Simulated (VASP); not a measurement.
# MnGa3 (Fm-3m) in VASP: notebook

Runs on MnGa3. Level: PBE. Tasks: single point.

Everything below comes from runs of VASP 6.6.1. Logs are shortened: lines on timing, memory, paths and dates and some standing lists are left out, and cuts for length are marked.

## (1) The cell of the first run

The structure is cubic, space group Fm-3m (No. 225). The conventional cell has a = 6.493 Å, b = 6.493 Å, c = 6.493 Å, α = 90.00°, β = 90.00°, γ = 90.00°. Ga (site symmetry -43m) has 10 Ga at 2.81 to 3.25 Å and 4 Mn at 2.81 Å within 3.7 Å. Within 3.7 Å of Ga (site symmetry m-3m) lie 8 Ga at 2.81 Å and 6 Mn at 3.25 Å. Mn (site symmetry m-3m) has 14 Ga at 2.81 to 3.25 Å within 3.7 Å.

## (2) Single point, PBE, collinear spin

Contents of INCAR:

```
SYSTEM = MnGa3
ALGO     = Fast           ! electronic algorithm
EDIFF    = 1E-6           ! SCF threshold, eV
ENCUT    = 520            ! plane-wave cutoff, eV
GGA      = PE             ! functional
ISIF     = 2              ! what is computed and relaxed
ISMEAR   = 0              ! smearing method
ISPIN    = 2              ! spin polarisation
LASPH    = .True.         ! aspherical terms in the spheres
LCHARG   = .True.         ! write CHGCAR
LELF     = .True.         ! ELF
LMAXMIX  = 4              ! l up to which the mixer works
LORBIT   = 11             ! projections on sites
LREAL    = .False.        ! projectors in reciprocal space
LVHAR    = .True.       
LWAVE    = .False.        ! write WAVECAR
MAGMOM   = -0.15 -0.15 -0.11 2.7 ! initial moments
NBANDS   = 38             ! bands
NELM     = 150            ! most SCF steps
NUPDOWN  = 1.88           ! fixed moment
PREC     = Accurate       ! precision mode
SIGMA    = 0.1            ! smearing width, eV
```

Contents of KPOINTS:

```
k-points
0
Gamma
  12 12 12
  0 0 0
```

Contents of POSCAR:

```
MnGa3
1.0
    0.0000000000      3.2467030344      3.2467030344
    3.2467030344      0.0000000000      3.2467030344
    3.2467030344      3.2467030344      0.0000000000
Ga Mn
3 1
Direct
    0.2500000000      0.2500000000      0.2500000000
    0.7500000000      0.7500000000      0.7500000000
    0.5000000000      0.5000000000      0.5000000000
    0.0000000000      0.0000000000      0.0000000000
```

Potentials or basis: VASP PAW PBE potentials, release 64 (Ga_d, Mn_pv).

Started as:

```console
cat potpaw_PBE.64/Ga_d/POTCAR potpaw_PBE.64/Mn_pv/POTCAR > POTCAR
mpirun -np 1 vasp_std > vasp.out
```

OUTCAR:

```text
SYSTEM = MnGa3
   EDIFF = 1E-6
   ENCUT = 520
   GGA = PE
   ISIF = 2
   ISMEAR = 0
   ISPIN = 2
   LASPH = .True.
   LORBIT = 11
   LREAL = .False.
   NELM = 150
   NUPDOWN = 1.88
   PREC = Accurate

 ion  position               nearest neighbor table
   1  0.250  0.250  0.250-   4 2.81   3 2.81   4 2.81   3 2.81   4 2.81   4 2.81   3 2.81   3 2.81

   2  0.750  0.750  0.750-   3 2.81   3 2.81   4 2.81   4 2.81   3 2.81   3 2.81   4 2.81   4 2.81

   3  0.500  0.500  0.500-   1 2.81   1 2.81   2 2.81   2 2.81   1 2.81   1 2.81   2 2.81   2 2.81

   4  0.000  0.000  0.000-   2 2.81   1 2.81   2 2.81   1 2.81   2 2.81   2 2.81   1 2.81   1 2.81

  LATTYP: Found a face centered cubic cell.
 ALAT       =     6.4934060688

  Lattice vectors:

 A1 = (   0.0000000000,   3.2467030344,   3.2467030344)
 A2 = (   3.2467030344,   0.0000000000,   3.2467030344)
 A3 = (   3.2467030344,   3.2467030344,   0.0000000000)

Analysis of symmetry for initial positions (statically):
=====================================================================
 Subroutine PRICEL returns:
 Original cell was already a primitive cell.

 Routine SETGRP: Setting up the symmetry group for a
 face centered cubic supercell.

 Subroutine GETGRP returns: Found 48 space group operations
 (whereof 48 operations were pure point group operations)
 out of a pool of 48 trial point group operations.

The static configuration has the point symmetry O_h .

Analysis of symmetry for dynamics (positions and initial velocities):
=====================================================================
 Subroutine PRICEL returns:
 Original cell was already a primitive cell.

 Routine SETGRP: Setting up the symmetry group for a
 face centered cubic supercell.

 Subroutine GETGRP returns: Found 48 space group operations
 (whereof 48 operations were pure point group operations)
 out of a pool of 48 trial point group operations.

The dynamic configuration has the point symmetry O_h .

Analysis of structural, dynamic, and magnetic symmetry:
=====================================================================
 Subroutine PRICEL returns:
 Original cell was already a primitive cell.

 Routine SETGRP: Setting up the symmetry group for a
 face centered cubic supercell.

 Subroutine GETGRP returns: Found 48 space group operations
 (whereof 48 operations were pure point group operations)
 out of a pool of 48 trial point group operations.

The overall configuration has the point symmetry O_h .

[... 124 lines left out ...]
  Fermi-wavevector in a.u.,A,eV,Ry     =   1.493792  2.822857 30.360226  2.231414
  Thomas-Fermi vector in A             =   2.606147
   LORBIT       =     11    0 simple, 1 ext, 2 COOP (PROOUT), +10 PAW based schemes
   GGA     = PE    functional components
   LHFCALC =     F    Hartree Fock is set to
   AEXX    =    0.0000 exact exchange contribution
   IVDW    =     0    specifies the selected vdW correction
   LEPSILON=     F    determine dielectric tensor
   LRPA    =     F    only Hartree local field effects (RPA)
 spin polarized calculation
 RMM-DIIS sequential band-by-band and
 Gauss-broadening in eV      SIGMA  =   0.10
  energy-cutoff  :      520.00
  volume of cell :       68.45
 maximum number of plane-waves:      1868
 NGX is ok and might be reduce to    36

 number of electron      51.9999983 magnetization       1.8799738

 Free energy of the ion-electron system (eV)
  ---------------------------------------------------
  ext. energy  EPLUGINS =         0.00000000
  ---------------------------------------------------
  free energy    TOTEN  =       -16.46803132 eV

  energy without entropy =      -16.44747966  energy(sigma->0) =      -16.45775549

 E-fermi :   6.6810     XC(G=0): -11.4655

 val. band max:        6.6747910323   @ k =   0.5000   0.3333   0.0000
 cond. band min:       5.9324917746   @ k =  -0.4167   0.4167   0.0000
 fundamental gap:     -0.7422992577
 Fermi energy:         5.9285620594

 spin component 1

 k-point     1 :       0.0000    0.0000    0.0000
  band No.  band energies     occupation
      1     -42.5024      1.00000
      2     -42.5024      1.00000
      3     -42.5024      1.00000
      4      -8.7163      1.00000
      5      -8.7163      1.00000
      6      -8.6971      1.00000
[... 973 lines left out ...]
     37      16.3695      0.00000
     38      16.7166      0.00000

 [... further k-points ...]

 spin component 2

 k-point     1 :       0.0000    0.0000    0.0000
  band No.  band energies     occupation
      1     -39.9319      1.00000
      2     -39.9319      1.00000
      3     -39.9319      1.00000
      4      -8.7456      1.00000
      5      -8.7456      1.00000
      6      -8.7264      1.00000
[... 973 lines left out ...]
     37      16.3526      0.00000
     38      16.7380      0.00000

 [... further k-points ...]
[... 5 lines left out ...]
  --------------------------------------------------------------------------------------
  -------------------------------------------------------------------------------------
  Total       -1.9177160     -1.9177160     -1.9177160      0.0000000      0.0000000     -0.0000000
  in kB      -44.8887149    -44.8887149    -44.8887149      0.0000000      0.0000000     -0.0000000
  external PRESSURE =     -44.8887149 kB  Pullay stress =       0.0000000 kB

 VOLUME and BASIS-vectors are now :
 -----------------------------------------------------------------------------
  energy-cutoff  :      520.00
  volume of cell :       68.45
      direct lattice vectors                 reciprocal lattice vectors
     0.000000000  3.246703034  3.246703034    -0.154002382  0.154002382  0.154002382
     3.246703034  0.000000000  3.246703034     0.154002382 -0.154002382  0.154002382
     3.246703034  3.246703034  0.000000000     0.154002382  0.154002382 -0.154002382

 POSITION                                       TOTAL-FORCE (eV/Angst)
 -----------------------------------------------------------------------------------
      1.62335      1.62335      1.62335        -0.000000     -0.000000     -0.000000
      4.87005      4.87005      4.87005         0.000000      0.000000      0.000000
      3.24670      3.24670      3.24670         0.000000      0.000000     -0.000000
      0.00000      0.00000      0.00000         0.000000      0.000000     -0.000000
 -----------------------------------------------------------------------------------
    total drift:                                0.000000      0.000000      0.000000

  FREE ENERGIE OF THE ION-ELECTRON SYSTEM (eV)
  ---------------------------------------------------
  free  energy   TOTEN  =       -16.4680313189 eV

  energy  without entropy=      -16.4474796604  energy(sigma->0) =      -16.45775549

 total charge

# of ion       s       p       d       tot
------------------------------------------
    1        0.961   0.634   9.968  11.564
    2        0.961   0.634   9.968  11.564
    3        0.996   0.581   9.973  11.550
    4        0.275   6.129   5.120  11.524
--------------------------------------------------
tot          3.193   7.979  35.029  46.201

 magnetization (x)

# of ion       s       p       d       tot
------------------------------------------
    1       -0.039  -0.096  -0.006  -0.142
    2       -0.039  -0.096  -0.006  -0.142
    3       -0.009  -0.077  -0.009  -0.096
    4        0.002   0.005   2.427   2.434
--------------------------------------------------
tot         -0.086  -0.265   2.405   2.055
```

OSZICAR:

```text
N       E                     dE             d eps       ncg     rms          rms(c)
DAV:   1     0.445072651296E+03    0.44507E+03   -0.24816E+04 12496   0.248E+03
DAV:   2     0.393553564734E+02   -0.40572E+03   -0.38738E+03 11040   0.566E+02
DAV:   3    -0.161941959489E+02   -0.55550E+02   -0.54285E+02 11994   0.161E+02
DAV:   4    -0.180505337385E+02   -0.18563E+01   -0.18499E+01 13078   0.326E+01
DAV:   5    -0.180892132460E+02   -0.38680E-01   -0.38671E-01 13782   0.448E+00    0.147E+01
RMM:   6    -0.322709806019E+02   -0.14182E+02   -0.40232E+01 13068   0.287E+01    0.425E+01
RMM:   7    -0.163500667230E+02    0.15921E+02   -0.89057E+00 15017   0.137E+01    0.486E+00
RMM:   8    -0.164343087859E+02   -0.84242E-01   -0.44407E-01 14492   0.357E+00    0.199E+00
RMM:   9    -0.164695440598E+02   -0.35235E-01   -0.16327E-01 15126   0.193E+00    0.129E+00
RMM:  10    -0.164689152365E+02    0.62882E-03   -0.16690E-02 16165   0.789E-01    0.387E-01
RMM:  11    -0.164677917673E+02    0.11235E-02   -0.42328E-03 15196   0.403E-01    0.148E-01
RMM:  12    -0.164679772760E+02   -0.18551E-03   -0.74144E-04 15403   0.186E-01    0.797E-02
RMM:  13    -0.164680236403E+02   -0.46364E-04   -0.20087E-04 15942   0.972E-02    0.274E-02
RMM:  14    -0.164680284412E+02   -0.48008E-05   -0.39867E-05 15415   0.452E-02    0.191E-02
RMM:  15    -0.164680309494E+02   -0.25082E-05   -0.98222E-06 12739   0.206E-02    0.106E-02
RMM:  16    -0.164680313189E+02   -0.36948E-06   -0.25714E-06 10125   0.130E-02
   1 F= -.16468031E+02 E0= -.16457755E+02  d E =-.205517E-01  mag=     1.8800
```

stdout:

```text
POSCAR found type information on POSCAR GaMn
 POSCAR found :  2 types and       4 ions
 scaLAPACK will be used
 LDA part: xc-table for (Slater+PW92), standard interpolation
 POSCAR, INCAR and KPOINTS ok, starting setup
 FFT: planning ... GRIDC
 FFT: planning ... GRID_SOFT
 FFT: planning ... GRID
 WAVECAR not read
 entering main loop
```

Wall time 5.9 min (1 thread of Intel Xeon Platinum 8488C (Sapphire Rapids), shared host); peak memory 0.43 GiB.

Results:

```yaml
Free_energy: -16.4680 eV
Pressure: -4.5 GPa
Net_moment: 1.88 μB per cell
Site_moments: Ga -0.14, -0.10 (each value once); Mn +2.43 μB
Valence_electrons_inside_the_program's_atomic_spheres: Ga 11.56, 11.55 (each value once); Mn 11.52
```

Caveat: the cell stands under tension; the total moment is fixed, so each spin has its own Fermi level and the state may be an excited one.

## (3) Single point, PBE, collinear spin, ferromagnetic start

Contents of INCAR:

```
SYSTEM = MnGa3
PREC = Accurate
ENCUT = 520
EDIFF = 1E-6
ISMEAR = 0
SIGMA = 0.1
LREAL = .FALSE.
LASPH = .TRUE.
NELM = 150
ALGO = Fast
ISIF = 2
LWAVE = .FALSE.
LCHARG = .TRUE.
ISPIN = 2
MAGMOM = 0 0 0 4
LORBIT = 11
LMAXMIX = 4
GGA = PE
LELF = .TRUE.
LVHAR = .TRUE.
NBANDS = 38
```

Contents of KPOINTS:

```
regular mesh
0
G
  12 12 12
  0 0 0
```

POSCAR is that of step 2.

Potentials or basis: VASP PAW PBE potentials, release 64 (Ga_d, Mn_pv).

Started as:

```console
cat potpaw_PBE.64/Ga_d/POTCAR potpaw_PBE.64/Mn_pv/POTCAR > POTCAR
mpirun -np 1 vasp_std > vasp.out
```

Run time: 5.1 min. Hardware: 1 thread of Intel Xeon Platinum 8488C (Sapphire Rapids), shared host; peak memory 0.42 GiB.

Results (log left out):

* Free energy: -16.9836 eV
* Pressure: 0.1 GPa
* Net moment: 3.75 μB per cell
* Site moments: Ga -0.03, -0.00 (each value once); Mn +3.62 μB
* Valence electrons inside the program's atomic spheres: Ga 11.59, 11.56 (each value once); Mn 11.45

Levels at points of the mesh, in eV from the Fermi level:
Spin up:
```tsv
k point	band 24	band 25	band 26	band 27	band 28	band 29	band 30	band 31	band 32	band 33
(0.00, 0.00, 0.00)	-2.76	-1.89	-0.06	0.55	0.55	0.55	1.60	1.60	1.60	3.04
(0.50, 0.00, 0.00)	-2.67	-2.67	-2.23	-0.05	-0.05	0.34	0.34	1.02	5.69	6.49
(0.50, 0.50, 0.00)	-2.66	-2.64	-2.64	-2.62	-1.49	-0.99	6.34	6.34	6.80	7.06
```
Spin down:
```
           k point  band 22  band 23  band 24  band 25  band 26  band 27
(0.00, 0.00, 0.00)    -1.76    -1.76     0.10     0.47     0.47     0.57
(0.50, 0.00, 0.00)    -2.19    -2.19    -0.56     0.15     0.15     0.41
(0.50, 0.50, 0.00)    -3.48    -3.48    -1.43     0.31     0.31     0.75
```
